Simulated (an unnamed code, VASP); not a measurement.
**Two plane-wave programs on Mn3Si**

```
Mn Si
1.0
     0.00000    2.75895    2.75895
     2.75895    0.00000    2.75895
     2.75895    2.75895    0.00000
Mn Si
3 1
Direct
  0.50000 0.50000 0.50000
  0.25000 0.25000 0.25000
  0.75000 0.75000 0.75000
  0.00000 0.00000 0.00000
```

Alike in both runs: functional PBEsol; dispersion D3(BJ); k mesh 10 × 10 × 10; collinear spin.

The unnamed code relaxed the structure, and its values are those at the end. VASP's run is a single point on that final structure, the one shown.

|  | VASP | unnamed code |
| --- | --- | --- |
| version | VASP 6.6.1 | unnamed code |
| potentials or method | VASP PAW PBE potentials, release 64 (Mn_pv, Si), cutoff 520 eV | plane waves, PAW |
| occupations | methfessel-paxton of order 1, width 0.02 eV | cold, width 0.02 eV |
| valence electrons in the cell | 43 | 49 |

```tsv
	VASP	unnamed code	unnamed code less VASP
pressure (GPa)	0.3	0.0	-0.28
net moment per atom (μB)	0.29	0.29	0.000
size of the moment on the site where the two differ most (μB)	2.11	2.02	-0.092
```

VASP's potentials were made for PBE, not for PBEsol. Site moments also hang on the region over which each program counts them. VASP's potentials hold 43 valence electrons a cell and the unnamed code's 49, so a difference there can come from the potentials and not from the codes. The unnamed code's warnings: seeded moment not kept, stress scf threshold loose.
